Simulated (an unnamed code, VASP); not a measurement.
# NiGe in VASP and in the unnamed code

```
CELL_PARAMETERS angstrom
5.26823 0.00000 0.00000
0.00000 3.40131 0.00000
0.00000 0.00000 5.69480
ATOMIC_POSITIONS crystal
Ni 0.50684 0.25000 0.69015
Ni 0.49316 0.75000 0.30985
Ni 0.00684 0.25000 0.80985
Ni 0.99316 0.75000 0.19015
Ge 0.69005 0.25000 0.08774
Ge 0.30995 0.75000 0.91226
Ge 0.19005 0.25000 0.41226
Ge 0.80995 0.75000 0.58774
```

Alike in both runs: functional LDA; k mesh 6 × 8 × 6; occupations fermi-dirac, width 0.15 eV; no spin polarisation.

The unnamed code relaxed the structure, and its values are those at the end. VASP's run is a single point on that final structure, the one shown.

```csv
,VASP,unnamed code
version,VASP 6.6.1,unnamed code
potentials or method,"VASP PAW LDA potentials, release 64 (Ni, Ge_d), cutoff 600 eV","scalar-relativistic, plane waves, PAW"
valence electrons in the cell,96,128
```

VASP gave:

* gap on the k mesh at the Fermi level (eV): none
* pressure (GPa): 0.3
* rms of the force components (eV/Å): 0.007

Question: What did the unnamed code give for the same quantities?

Answer: gap on the k mesh at the Fermi level (eV): none; pressure (GPa): 0.0; rms of the force components (eV/Å): 0.000.

LDA's correlation is that of Perdew and Zunger in VASP and of Perdew and Wang (1992) in the unnamed code. A gap of «none» marks a metal or a gap that the smearing closes. VASP's potentials hold 96 valence electrons a cell and the unnamed code's 128, so a difference there can come from the potentials and not from the codes.

How long it took:

- unnamed code: 39 s of wall time on 4 threads of an AMD EPYC 9R14 (Zen 4), started by `dft run input.yaml --threads 4 --pin off --max-ram 10240MiB --backend cpu --events-out ev --progress --plain --runs-dir out`.

Each time is that of a single run on a shared host, so it is rough. The unnamed code's time covers its whole relaxation, of 7 steps. The unnamed code was a development build. These times show the scale of the cost.
